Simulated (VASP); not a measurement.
# SiSbSe (P4mm) in VASP: notebook

SiSbSe is run at these levels: PBE; tasks: single point, relaxation of cell and atoms.

Everything below comes from runs of VASP 6.6.1. Logs are shortened: lines on timing, memory, paths and dates and some standing lists are left out, and cuts for length are marked.

### 1 The cell of the first run

Symmetry: P4mm, No. 99, tetragonal system. The conventional cell has a = 3.333 Å, b = 3.333 Å, c = 7.249 Å, α = 90.00°, β = 90.00°, γ = 90.00°. Within 3.4 Å of Si (site symmetry 4mm) lie 4 Se at 2.52 Å and 1 Sb at 2.60 Å and 4 Si at 3.33 Å. Sb (site symmetry 4mm) has 1 Si at 2.60 Å and 4 Sb at 3.33 Å within 3.4 Å. Se (site symmetry 4mm) has 4 Si at 2.52 Å and 4 Se at 3.33 Å within 3.4 Å.

The cell was generated, and may not be a known phase.

### 2 Single point, PBE

Contents of INCAR:

```
PREC = Accurate
ENCUT = 500
EDIFF = 1E-6
ISMEAR = 0
SIGMA = 0.1
LREAL = False
LASPH = True
NELM = 120
ALGO = Normal
ISIF = 2
LWAVE = False
LCHARG = False
GGA = PE
NBANDS = 14
GGA_COMPAT = False
```

Contents of KPOINTS:

```
Automatic mesh
0
Gamma
  10 10 6
```

Contents of POSCAR:

```
SiSbSe
1.0
    3.3331950604      0.0000000000      0.0000000000
    0.0000000000      3.3331950604      0.0000000000
    0.0000000000      0.0000000000      7.2486907122
Si Sb Se
1 1 1
Direct
    0.5000000000      0.5000000000      0.9190216341
    0.5000000000      0.5000000000      0.5601554854
    0.0000000000      0.0000000000      0.0416885805
```

Potentials or basis: VASP PAW PBE potentials, release 64 (Si, Sb, Se).

Launch:

```sh
$ cat potpaw_PBE.64/Si/POTCAR potpaw_PBE.64/Sb/POTCAR potpaw_PBE.64/Se/POTCAR > POTCAR
$ mpirun -np 1 vasp_std > vasp.out
```

OUTCAR:

```text
PREC = Accurate
   ENCUT = 500
   EDIFF = 1E-6
   ISMEAR = 0
   LREAL = False
   LASPH = True
   NELM = 120
   ISIF = 2
   GGA = PE

 ion  position               nearest neighbor table
   1  0.500  0.500  0.919-   3 2.52   3 2.52   3 2.52   3 2.52   2 2.60
   2  0.500  0.500  0.560-   1 2.60
   3  0.000  0.000  0.042-   1 2.52   1 2.52   1 2.52   1 2.52

  LATTYP: Found a simple tetragonal cell.
 ALAT       =     3.3331950604
 C/A-ratio  =     2.1746974242

  Lattice vectors:

 A1 = (   3.3331950604,   0.0000000000,   0.0000000000)
 A2 = (   0.0000000000,   3.3331950604,   0.0000000000)
 A3 = (   0.0000000000,   0.0000000000,   7.2486907122)

Analysis of symmetry for initial positions (statically):
=====================================================================
 Subroutine PRICEL returns:
 Original cell was already a primitive cell.

 Routine SETGRP: Setting up the symmetry group for a
 simple tetragonal supercell.

 Subroutine GETGRP returns: Found  8 space group operations
 (whereof  8 operations were pure point group operations)
 out of a pool of 16 trial point group operations.

The static configuration has the point symmetry C_4v.

Analysis of symmetry for dynamics (positions and initial velocities):
=====================================================================
 Subroutine PRICEL returns:
 Original cell was already a primitive cell.

 Routine SETGRP: Setting up the symmetry group for a
 simple tetragonal supercell.

 Subroutine GETGRP returns: Found  8 space group operations
 (whereof  8 operations were pure point group operations)
 out of a pool of 16 trial point group operations.

The dynamic configuration has the point symmetry C_4v.

 Subroutine INISYM returns: Found  8 space group operations
 (whereof  8 operations are pure point group operations),
 and found     1 'primitive' translations

----------------------------------------------------------------------------------------

                                     Primitive cell

  volume of cell :      80.5343

  direct lattice vectors                    reciprocal lattice vectors
     3.333195060  0.000000000  0.000000000     0.300012445  0.000000000  0.000000000
     0.000000000  3.333195060  0.000000000     0.000000000  0.300012445  0.000000000
     0.000000000  0.000000000  7.248690712     0.000000000  0.000000000  0.137955948

  length of vectors
     3.333195060  3.333195060  7.248690712     0.300012445  0.300012445  0.137955948

  position of ions in fractional coordinates (direct lattice)
     0.500000000  0.500000000  0.919021634
     0.500000000  0.500000000  0.560155485
     0.000000000  0.000000000  0.041688581

  ion indices of the primitive-cell ions
   primitive index   ion index
                 1           1
                 2           2
                 3           3

----------------------------------------------------------------------------------------

 KPOINTS: Automatic mesh

Automatic generation of k-mesh.
 Grid dimensions read from file:
 generate k-points for:   10   10    6

 Generating k-lattice:

  Cartesian coordinates                     Fractional coordinates (reciprocal lattice)
     0.030001245  0.000000000  0.000000000     0.100000000  0.000000000  0.000000000
     0.000000000  0.030001245  0.000000000     0.000000000  0.100000000  0.000000000
     0.000000000  0.000000000  0.022992658     0.000000000  0.000000000  0.166666667

  Length of vectors
     0.030001245  0.030001245  0.022992658

  Shift w.r.t. Gamma in fractional coordinates (k-lattice)
     0.000000000  0.000000000  0.000000000

 Subroutine IBZKPT returns following result:
 ===========================================

 Found     84 irreducible k-points:

 Following reciprocal coordinates:
            Coordinates               Weight
  0.000000  0.000000  0.000000      1.000000
  0.100000  0.000000  0.000000      4.000000
  0.200000  0.000000  0.000000      4.000000
  0.300000  0.000000  0.000000      4.000000
  0.400000  0.000000  0.000000      4.000000
  0.500000  0.000000  0.000000      2.000000
[... 16 lines left out ...]
  0.100000  0.000000  0.166667      8.000000
  0.200000  0.000000  0.166667      8.000000
 [... further k-points ...]
   k-points           NKPTS =     84   k-points in BZ     NKDIM =     84   number of bands    NBANDS=     14
   number of dos      NEDOS =    301   number of ions     NIONS =      3
   total plane-waves  NPLWV =  31104
   dimension x,y,z NGX =    24 NGY =   24 NGZ =   54
   dimension x,y,z NGXF=    48 NGYF=   48 NGZF=  108
   ions per type =               1   1   1
   NGX,Y,Z   is equivalent  to a cutoff of  11.97, 11.97, 12.38 a.u.
   NGXF,Y,Z  is equivalent  to a cutoff of  23.94, 23.94, 24.77 a.u.
 SYSTEM =  unknown system
   PREC   = accura    normal or accurate (medium, high low for compatibility)
   ISTART =      0    job   : 0-new  1-cont  2-samecut
   ICHARG =      2    charge: 1-file 2-atom 10-const
   ISPIN  =      1    spin polarized calculation?
   LNONCOLLINEAR =      F non collinear calculations
   LSORBIT =      F    spin-orbit coupling
   LASPH  =      T    aspherical Exc in radial PAW
   ENCUT  =  500.0 eV  36.75 Ry    6.06 a.u.   6.08  6.08 13.22*2*pi/ulx,y,z
   NELM   =    120;   NELMIN=  2; NELMDL= -5     # of ELM steps
   EDIFF  = 0.1E-05   stopping-criterion for ELM
   LREAL  =      F    real-space projection
   EDIFFG = 0.1E-04   stopping-criterion for IOM
   NSW    =      0    number of steps for IOM
   IBRION =     -1    ionic relax: 0-MD 1-quasi-New 2-CG
   NFREE  =      0    steps in history (QN), initial steepest desc. (CG)
   ISIF   =      2    stress and relaxation
   ISYM   =      2    0-nonsym 1-usesym 2-fastsym
   POTIM  = 0.5000    time-step for ionic-motion
   TEBEG  =    0.0;   TEEND  =   0.0 temperature during run
   PSTRESS=    0.0 pullay stress
   NELECT =      15.0000    total number of electrons
   NUPDOWN=      -1.0000    fix difference up-down
   EMIN   =  10.00;   EMAX   =-10.00  energy-range for DOS
   EFERMI =   0.00;   METHOD = LEGACY
   ISMEAR =     0;   SIGMA  =   0.10  broadening in eV -4-tet -1-fermi 0-gaus
   EFERMI_NEDOS =   21; number of points for ismear=-14 and -15
   IALGO  =     38    algorithm
   IMIX   =      4    mixing-type and parameters
     AMIX     =   0.40;   BMIX     =  1.00
     AMIX_MAG =   1.60;   BMIX_MAG =  1.00
  volume/ion in A,a.u.               =      26.84       181.16
  Fermi-wavevector in a.u.,A,eV,Ry     =   0.934928  1.766758 11.892725  0.874091
  Thomas-Fermi vector in A             =   2.061783
   LORBIT       =      0    0 simple, 1 ext, 2 COOP (PROOUT), +10 PAW based schemes
   GGA     = PE    functional components
   LHFCALC =     F    Hartree Fock is set to
   AEXX    =    0.0000 exact exchange contribution
   IVDW    =     0    specifies the selected vdW correction
   LEPSILON=     F    determine dielectric tensor
   LRPA    =     F    only Hartree local field effects (RPA)
 non-spin polarized calculation
 Gauss-broadening in eV      SIGMA  =   0.10
  energy-cutoff  :      500.00
  volume of cell :       80.53
 maximum number of plane-waves:      2080
   NGX = 13   NGY = 13   NGZ = 27

 number of electron      15.0000002 magnetization

 Free energy of the ion-electron system (eV)
  ---------------------------------------------------
  ext. energy  EPLUGINS =         0.00000000
  ---------------------------------------------------
  free energy    TOTEN  =       -12.89130425 eV

  energy without entropy =      -12.88693484  energy(sigma->0) =      -12.88911955

 E-fermi :   5.1427     XC(G=0):  -9.0422

 val. band max:        5.1047825458   @ k =   0.2000   0.1000   0.3333
 cond. band min:       5.1793342673   @ k =   0.2000   0.1000   0.1667
 fundamental gap:      0.0745517214
 Fermi energy:         5.1426873061

 k-point     1 :       0.0000    0.0000    0.0000
  band No.  band energies     occupation
      1     -10.5633      2.00000
      2      -5.5049      2.00000
      3      -1.8131      2.00000
      4       2.1001      2.00000
      5       2.1001      2.00000
      6       3.4353      2.00000
      7       3.7142      2.00000
      8       7.6056      0.00000
      9       8.0742      0.00000
     10       8.0742      0.00000
     11       8.2651      0.00000
     12      10.9104      0.00000
     13      10.9104      0.00000
     14      11.8341      0.00000

 k-point     2 :       0.1000    0.0000    0.0000
  band No.  band energies     occupation
      1     -10.4606      2.00000
      2      -5.4065      2.00000
      3      -1.7931      2.00000
      4       1.0340      2.00000
      5       2.2059      2.00000
      6       3.4348      2.00000
      7       4.5661      2.00000
      8       6.9298      0.00000
      9       7.7129      0.00000
     10       8.1495      0.00000
     11       8.9065      0.00000
     12      10.1967      0.00000
     13      10.7375      0.00000
     14      12.2666      0.00000

 k-point     3 :       0.2000    0.0000    0.0000
  band No.  band energies     occupation
      1     -10.1637      2.00000
      2      -5.1381      2.00000
      3      -1.9999      2.00000
      4      -0.0782      2.00000
      5       2.5140      2.00000
      6       3.3045      2.00000
      7       5.0458      1.82951
      8       5.5827      0.00000
      9       7.8155      0.00000
     10       8.2993      0.00000
     11       9.0917      0.00000
     12      10.1651      0.00000
     13      10.8165      0.00000
     14      12.7105      0.00000
[... 324 lines left out ...]
 k-point    23 :       0.1000    0.0000    0.1667
  band No.  band energies     occupation
      1     -10.4591      2.00000
      2      -5.4355      2.00000
      3      -1.6822      2.00000
      4       1.0498      2.00000
      5       2.2070      2.00000
      6       3.0508      2.00000
      7       4.7257      2.00000
      8       6.8816      0.00000
      9       7.9469      0.00000
     10       8.1205      0.00000
     11       8.9086      0.00000
     12      10.3504      0.00000
     13      10.7949      0.00000
     14      12.1899      0.00000

 k-point    24 :       0.2000    0.0000    0.1667
  band No.  band energies     occupation
      1     -10.1623      2.00000
      2      -5.1630      2.00000
      3      -1.9537      2.00000
      4       0.0013      2.00000
      5       2.5150      2.00000
      6       3.0388      2.00000
      7       5.0543      1.78848
      8       5.6566      0.00000
      9       7.7314      0.00000
     10       8.2750      0.00000
     11       9.4464      0.00000
     12      10.1918      0.00000
     13      10.8456      0.00000
     14      12.4348      0.00000

 [... further k-points ...]

------------------------ aborting loop because EDIFF is reached ----------------------------------------

  FORCE on cell =-STRESS in cart. coord.  units (eV):
  Direction    XX          YY          ZZ          XY          YZ          ZX
  --------------------------------------------------------------------------------------
  -------------------------------------------------------------------------------------
  Total        0.0148712      0.0148712      0.0849630      0.0000000      0.0000000      0.0000000
  in kB        0.2958532      0.2958532      1.6902822      0.0000000      0.0000000      0.0000000
  external PRESSURE =       0.7606629 kB  Pullay stress =       0.0000000 kB

 VOLUME and BASIS-vectors are now :
 -----------------------------------------------------------------------------
  energy-cutoff  :      500.00
  volume of cell :       80.53
      direct lattice vectors                 reciprocal lattice vectors
     3.333195060  0.000000000  0.000000000     0.300012445  0.000000000  0.000000000
     0.000000000  3.333195060  0.000000000     0.000000000  0.300012445  0.000000000
     0.000000000  0.000000000  7.248690712     0.000000000  0.000000000  0.137955948

 POSITION                                       TOTAL-FORCE (eV/Angst)
 -----------------------------------------------------------------------------------
      1.66660      1.66660      6.66170         0.000000     -0.000000      0.024019
      1.66660      1.66660      4.06039         0.000000     -0.000000     -0.031330
      0.00000      0.00000      0.30219         0.000000      0.000000      0.007311
 -----------------------------------------------------------------------------------
    total drift:                               -0.000000     -0.000000     -0.000194

  FREE ENERGIE OF THE ION-ELECTRON SYSTEM (eV)
  ---------------------------------------------------
  free  energy   TOTEN  =       -12.8913042472 eV

  energy  without entropy=      -12.8869348444  energy(sigma->0) =      -12.88911955
```

It took 36 s on 1 thread of Intel Xeon 8481C, shared host; peak memory 0.25 GiB.

What came out:

```
Free energy            : -12.8913 eV
Pressure               : 0.1 GPa
Largest force          : 0.031 eV/Å
Band gap on the k mesh : zero (an odd number of electrons rules out a gap without spin polarisation)
```

Forces in eV/Å, atoms in the order of the input:
```
Si   0.000  0.000  0.024
Sb   0.000  0.000 -0.031
Se   0.000  0.000  0.007
```

Caveat: spin-orbit coupling is left out, which moves the levels of the heavy elements; this functional lacks dispersion, which binds layers or chains, so the pressure and a relaxed spacing across them are unreliable; an odd number of electrons without spin polarisation forces a metal; a magnetic or distorted state may lie lower.

(Continued in part 2 of 2.)

The gap in the log of VASP goes by the Fermi energy; the results here count the filled bands.